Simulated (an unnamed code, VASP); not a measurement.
## HfSn2Se6 in VASP and in the unnamed code

```
CELL_PARAMETERS angstrom
3.34343 1.93033 7.18455
-3.34343 1.93033 7.18455
0.00000 -3.86067 7.18455
ATOMIC_POSITIONS crystal
Hf 0.00000 0.00000 0.00000
Sn 0.66661 0.66661 0.66661
Sn 0.33339 0.33339 0.33339
Se 0.59586 0.25675 0.92661
Se 0.25675 0.92661 0.59586
Se 0.92661 0.59586 0.25675
Se 0.40414 0.74325 0.07339
Se 0.07339 0.40414 0.74325
Se 0.74325 0.07339 0.40414
```

Alike in both runs: functional PBE; k mesh 6 × 6 × 6; occupations gaussian, width 0.02 eV; no spin polarisation.

The unnamed code relaxed the structure, and its values are those at the end. VASP's run is a single point on that final structure, the one shown.

```csv
,VASP,unnamed code
version,VASP 6.6.1,unnamed code
potentials or method,"VASP PAW PBE potentials, release 64 (Hf_pv, Sn_d, Se)","scalar-relativistic, plane waves, PAW"
plane-wave cutoff (eV),520,420
valence electrons in the cell,74,150
```

|  | VASP | unnamed code | unnamed code less VASP |
| --- | --- | --- | --- |
| gap on the k mesh at the Fermi level (eV) | 0.34 | 0.35 | +0.001 |
| least direct gap on the mesh (eV) | 0.55 | 0.55 | +0.002 |
| pressure (GPa) | -0.1 | 0.0 | +0.07 |
| rms of the force components (eV/Å) | 0.013 | 0.000 | -0.0132 |

The functional is the same, so the differences come from potentials, cutoffs and numerics. VASP's potentials hold 74 valence electrons a cell and the unnamed code's 150, so a difference there can come from the potentials and not from the codes.

Neither program's run includes spin-orbit coupling.

Cost of the runs:

|  | VASP | unnamed code |
| --- | --- | --- |
| wall time | not given | 52 s |
| run on | 1 core | 4 threads |
| processor | Intel Xeon 8259CL | Arm Neoverse V1 |
| launch command | `mpirun -np 1 vasp_std > vasp.out` | `dft run input.yaml --threads 4 --pin off --max-ram 8192MiB --backend cpu --events-out ev --progress --plain --runs-dir out` |

Each time is that of a single run on a host shared with other jobs, which can slow it. The unnamed code's time covers its whole relaxation, of 2 steps. The unnamed code was a development build.
